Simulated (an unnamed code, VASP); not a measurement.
## One calculation of HgCSeO2, two programs

The input POSCAR:

```
HgCSeO2
1.0
    2.9090429300      2.8303310100     -0.0722107700
    2.8683008400     -2.7891050700      0.0895787000
    0.8080028200      0.2644851500     -8.8963217200
C Se O Hg
2 2 4 2
Direct
    0.6471660000      0.3744850000      0.5040890000
    0.3411680000      0.6132590000      0.4933040000
    0.2827350000      0.2763730000      0.8657590000
    0.6985130000      0.7096040000      0.1198440000
    0.7868410000      0.3649940000      0.6192510000
    0.6955700000      0.2434090000      0.3878080000
    0.2491290000      0.6584430000      0.3803490000
    0.3413730000      0.7649460000      0.6259700000
    0.7602870000      0.7538400000      0.7682250000
    0.2225190000      0.2704660000      0.2155950000
```

File INCAR.step1:

```
PREC = Accurate
ENCUT = 520
ISMEAR = -1
SIGMA = 0.0141
LREAL = False
LASPH = True
NELM = 100
NBANDS = 45
GGA = PE
ALGO = Normal
EDIFF = 1E-4
LWAVE = True
LCHARG = False
```

INCAR.step2

```
PREC = Accurate
ENCUT = 520
EDIFF = 1E-6
ISMEAR = -1
SIGMA = 0.0141
LREAL = False
LASPH = True
NELM = 100
ALGO = Normal
ISIF = 2
LWAVE = False
LCHARG = False
METAGGA = R2SCAN
LMIXTAU = True
NBANDS = 45
ISTART = 1
```

The input KPOINTS:

```
Automatic mesh
0
Gamma
  5 5 2
```

Input for the unnamed code:

```yaml
crystal:
  lattice:
    - [2.90904293, 2.83033101, -0.07221077]
    - [2.86830084, -2.78910507, 0.0895787]
    - [0.80800282, 0.26448515, -8.89632172]
  atoms:
    - { symbol: C, position: [0.647166, 0.374485, 0.504089] }
    - { symbol: C, position: [0.341168, 0.613259, 0.493304] }
    - { symbol: Se, position: [0.282735, 0.276373, 0.865759] }
    - { symbol: Se, position: [0.698513, 0.709604, 0.119844] }
    - { symbol: O, position: [0.786841, 0.364994, 0.619251] }
    - { symbol: O, position: [0.69557, 0.243409, 0.387808] }
    - { symbol: O, position: [0.249129, 0.658443, 0.380349] }
    - { symbol: O, position: [0.341373, 0.764946, 0.62597] }
    - { symbol: Hg, position: [0.760287, 0.75384, 0.768225] }
    - { symbol: Hg, position: [0.222519, 0.270466, 0.215595] }
kpoints:
  mp_grid: { grid: [5, 5, 2], shift: [0.0, 0.0, 0.0] }
magnetization:
  spin_polarized: false
scf:
  occupations: { method: fermi_dirac, width: 0.0141 }
  lower_state_search: "off"
  max_iter: 200
hamiltonian:
  pseudopotentials: { kind: paw }
  xc: r2scan
basis:
  ecutwfc: 500
  fft_grid_basis: typed
output:
  forces: true
  stress: true
  eigenvalues: true
  populations: true
  elf: true
  write_potential: true
  volumetric_format: npy
  dos:
    e_range: [-12, 8]
    de: 0.05
    projected: { site_lists: { C: [C], Hg: [Hg], O: [O], Se: [Se] } }
  write_density: true
checkpoint:
  read: saved_state
```

Alike in both runs: task single point; functional r2SCAN; k mesh 5 × 5 × 2; occupations fermi-dirac, width 0.0141 eV; no spin polarisation.

|  | VASP | unnamed code |
| --- | --- | --- |
| version | VASP 6.6.1 | unnamed code |
| potentials or method | VASP PAW PBE potentials, release 64 (C, Se, O, Hg), cutoff 520 eV | PAW plane waves |
| valence electrons in the cell | 68 | 104 |

The unnamed code gave:

| Property | Result |
| --- | --- |
| pressure (GPa) | 16.9 |
| traceless stress, the component that is largest in VASP (GPa) | 9.27 |
| rms of the force components (eV/Å) | 3.788 |

Problem. Which values does VASP return?

Solution. Pressure (GPa): 18.6; traceless stress, the component that is largest in VASP (GPa): 10.80; rms of the force components (eV/Å): 4.068.

VASP's potentials were made for PBE, not for r2SCAN. Atom by atom the forces differ by 0.324 eV/Å (rms over components). VASP's potentials hold 68 valence electrons a cell and the unnamed code's 104, so a difference there can come from the potentials and not from the codes.

Neither program's run includes spin-orbit coupling. Noted on VASP's run: the standard files for N, O and F lose accuracy on very short bonds.

How long it took:

|  | unnamed code | VASP |
| --- | --- | --- |
| wall time | 35 s | not given |
| run on | 1 thread | 1 core |
| processor | Intel Xeon Platinum 8559C (Emerald Rapids) | Intel Xeon 6975P-C (Granite Rapids) |
| launch command | `dft run input.yaml --threads 1 --pin off --max-ram 2560MiB --backend cpu --events-out ev --progress --plain --runs-dir out` | `mpirun -np 1 vasp_std > vasp.out` |

Each time is that of a single run on a shared host, so it is rough. A run may also have computed things that aren't shown. The unnamed code was a development build. These times show the scale of the cost.
